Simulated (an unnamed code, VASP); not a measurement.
One calculation of Hg, two programs

File INCAR:

```
ALGO = Normal
EDIFF = 1E-6
ENCUT = 500
GGA = PE
GGA_COMPAT = F
ISIF = 2
ISMEAR = -1
LASPH = T
LCHARG = T
LELF = T
LREAL = F
LVHAR = T
LWAVE = F
NBANDS = 12
NELM = 120
PREC = Accurate
SIGMA = 0.1
```

Contents of KPOINTS:

```
k-points
0
Gamma
  14 14 14
```

POSCAR

```
Hg
1.0
   -1.8355985296      1.8355985296      1.8355985296
    1.8355985296     -1.8355985296      1.8355985296
    1.8355985296      1.8355985296     -1.8355985296
Hg
1
Direct
    0.0000000000      0.0000000000      0.0000000000
```

Input for the unnamed code:

```yaml
crystal:
  lattice:
    - [-1.8355985296, 1.8355985296, 1.8355985296]
    - [1.8355985296, -1.8355985296, 1.8355985296]
    - [1.8355985296, 1.8355985296, -1.8355985296]
  atoms:
    - { symbol: Hg, position: [0.0, 0.0, 0.0] }
kpoints:
  mp_grid: { grid: [14, 14, 14] }
scf:
  occupations: { method: fermi_dirac, width: 0.1 }
hamiltonian:
  xc: pbe
  pseudopotentials: { kind: all_electron, datasets: crystal }
output:
  forces: true
  stress: true
  eigenvalues: true
```

Change from the starting cell: volume scaled by 0.85, crystal datasets.

Alike in both runs: task single point; functional PBE; k mesh 14 × 14 × 14; occupations fermi-dirac, width 0.1 eV; no spin polarisation.

|  | VASP | unnamed code |
| --- | --- | --- |
| version | VASP 6.6.1 | unnamed code |
| potentials or method | VASP PAW PBE potentials, release 64 (Hg), cutoff 500 eV | all-electron PAW with datasets made for the crystal, scalar-relativistic |

VASP gave:

```
pressure (GPa) : 3.7
```

What did the unnamed code give for the same quantities?

Pressure (GPa): 3.4.

The unnamed code ran all-electron here, and VASP with PAW potentials.

Neither program's run includes spin-orbit coupling.

Time and hardware:

- unnamed code: 4.6 s of wall time on 1 thread of an Arm Neoverse V1, started by `dft run input.yaml --threads 1 --pin off --max-ram 2048MiB --backend cpu --events-out ev --progress --plain --runs-dir out`.

Each run was timed once on a host shared with other jobs, which can slow it. A run may also have computed things that aren't shown. The unnamed code was a development build. These times show the scale of the cost.
